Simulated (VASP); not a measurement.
Set up this calculation in VASP 6.6.1, as the native input.

```
Task                   : single point
Functional             : LDA
Potentials or basis    : VASP PAW LDA potentials, release 64 (La, In_d)
Cutoff                 : 400 eV
k mesh                 : 2 × 3 × 3
Occupations            : fermi-dirac, width 0.1 eV
Spin                   : no spin polarisation
Dipole correction      : no
Further INCAR settings : ALGO = Normal; EDIFF = 1e-06; NBANDS = 52
```

The structure of La2In5 lies in POSCAR:

```
La2In5
1.0
    9.5481000000      0.0000000000      0.0000000000
    0.0000000000      4.7740500000      0.0000000000
    0.0000000000      0.0000000000      4.7740500000
La In
2 5
Direct
    0.0000000000      0.0000000000      0.0000000000
    0.5000000000      0.0000000000      0.0000000000
    0.2545591269      0.0000000000      0.5000000000
    0.2500000000      0.5000000000      0.0000000000
    0.7500000000      0.0000000000      0.5000000000
    0.5000000000      0.5000000000      0.5000000000
    0.7500000000      0.5000000000      0.0000000000
```

These files were run (other wordings do the same):

INCAR

```
ALGO = Normal ; EDIFF = 1E-6
ENCUT = 400 ; GGA = CA
GGA_COMPAT = F ; ISIF = 2
ISMEAR = -1 ; LASPH = T
LCHARG = T ; LELF = T
LMAXMIX = 6 ; LREAL = F
LVHAR = T ; LWAVE = F
NBANDS = 52 ; NELM = 200
PREC = Accurate ; SIGMA = 0.1
```

KPOINTS

```
k-points
0
Gamma
  2 3 3
```

Potentials or basis: VASP PAW LDA potentials, release 64 (La, In_d).

The run is started by

```sh
$ cat potpaw_LDA.64/La/POTCAR potpaw_LDA.64/In_d/POTCAR > POTCAR
$ mpirun -np 1 vasp_std > vasp.out
```

Results of the run:

- Pressure: -4.3 GPa
- Largest force: 0.106 eV/Å
- Band gap on the k mesh: zero (an odd number of electrons rules out a gap without spin polarisation)

Caveat: the k points lie up to 0.44 Å⁻¹ apart, too coarse for converged energies and pressures of a metal; spin-orbit coupling is left out, which moves the levels of the heavy elements.

Wall time 74 s on 1 thread of Intel(R) Xeon(R) Processor (Emerald Rapids) (shared host), peak memory 0.23 GiB.
